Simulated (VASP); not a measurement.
A run of VASP 6.6.1 is set up as follows.

File INCAR:

```
PREC = Accurate
ENCUT = 500
EDIFF = 1E-7
ISMEAR = 0
SIGMA = 0.1
LREAL = F
LASPH = T
NELM = 120
ALGO = Normal
ISIF = 3
LWAVE = F
LCHARG = F
GGA = PE
IBRION = 2
NSW = 100
EDIFFG = -0.002
GGA_COMPAT = F
NELMIN = 4
```

File KPOINTS:

```
regular mesh
0
Gamma
  18 18 18
```

The input POSCAR:

```
Mo
1.0
   -1.5816278928      1.5816278928      1.5816278928
    1.5816278928     -1.5816278928      1.5816278928
    1.5816278928      1.5816278928     -1.5816278928
Mo
1
Direct
    0.0000000000      0.0000000000      0.0000000000
```

Potentials or basis: VASP PAW PBE potentials, release 64 (Mo_sv).

Command:

```sh
$ cat potpaw_PBE.64/Mo_sv/POTCAR > POTCAR
$ mpirun -np 1 vasp_std > vasp.out
```

Question: Predict the space group after relaxing (to 0.1 Å).

Answer: Im-3m (No. 229).

Question: Predict the relaxed cell.

Answer: a = 2.739 Å, b = 2.739 Å, c = 2.739 Å, α = 109.47°, β = 109.47°, γ = 109.47°.

Final structure:
```xyz
1
Lattice="-1.5813 1.5813 1.5813 1.5813 -1.5813 1.5813 1.5813 1.5813 -1.5813" Properties=species:S:1:pos:R:3 pbc="T T T"
Mo    0.0000    0.0000    0.0000
```

The PBE cell relaxation behind this took 39 s of wall time on one MPI rank of Intel Xeon (Emerald Rapids). The host was shared with other jobs, which can slow a run.
